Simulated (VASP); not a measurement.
Crystal: CdHgSe2.

```xyz
4
Lattice="4.3642 0.0000 0.0000 0.0000 4.3642 0.0000 0.0000 0.0000 6.1592" Properties=species:S:1:pos:R:3 pbc="T T T"
Cd    2.1821    2.1821    3.0796
Hg    0.0000    0.0000    0.0000
Se    0.0000    2.1821    1.5583
Se    2.1821    0.0000    4.6009
```

```yaml
Program: VASP 6.6.1
Task: relaxation of cell and atoms
Functional: LDA
Potentials_or_basis: VASP PAW LDA potentials, release 64 (Cd, Hg, Se)
Cutoff: 500 eV
k_mesh: 4 × 4 × 3
Occupations: gaussian, width 0.01 eV
Spin: no spin polarisation
```

At the start: pressure -2.7 GPa; volume 29.33 Å³/atom.

Question: Where does the relaxation end?

Answer: Over 13 steps the energy falls by 14.0 meV/atom and the volume is 27.81 Å³/atom (-5.2 %); space group P-4m2 (No. 115, to 0.1 Å) before and after.

Step by step:
| step | energy change (eV) | largest force (eV/Å) | pressure (GPa) | volume (Å³) |
| --- | --- | --- | --- | --- |
| 1 | 0.0000 | 0.0112 | -2.71 | 117.31 |
| 2 | -0.0478 | 0.0272 | 1.12 | 109.10 |
| 3 | -0.0548 | 0.0219 | 0.00 | 111.15 |
| 4 | -0.0548 | 0.0222 | 0.07 | 111.03 |
| 5 | -0.0550 | 0.0130 | -0.03 | 111.21 |
| 6 | -0.0550 | 0.0074 | -0.09 | 111.31 |
| 7 | -0.0551 | 0.0000 | -0.06 | 111.26 |
| 8 | -0.0553 | 0.0210 | 0.00 | 111.13 |
| 9 | -0.0553 | 0.0293 | 0.03 | 111.09 |
| 10 | -0.0555 | 0.0270 | 0.00 | 111.11 |
| 11 | -0.0558 | 0.0209 | -0.03 | 111.18 |
| 12 | -0.0559 | 0.0000 | -0.11 | 111.31 |
| 13 | -0.0560 | 0.0123 | -0.07 | 111.24 |

Final structure:
```
Cd Hg Se
1.0
     4.32402    0.00000    0.00000
     0.00000    4.32402    0.00000
     0.00000    0.00000    5.94959
Cd Hg Se
1 1 2
Direct
  0.50000 0.50000 0.50000
  0.00000 0.00000 0.00000
  0.00000 0.50000 0.25356
  0.50000 0.00000 0.74644
```

Timing: the LDA cell relaxation behind this (4 atoms in its input) took 2.9 min of wall time on one MPI rank of Intel Xeon (Emerald Rapids). Launch command: `mpirun -np 1 vasp_std > vasp.out`. The host was shared with other jobs.
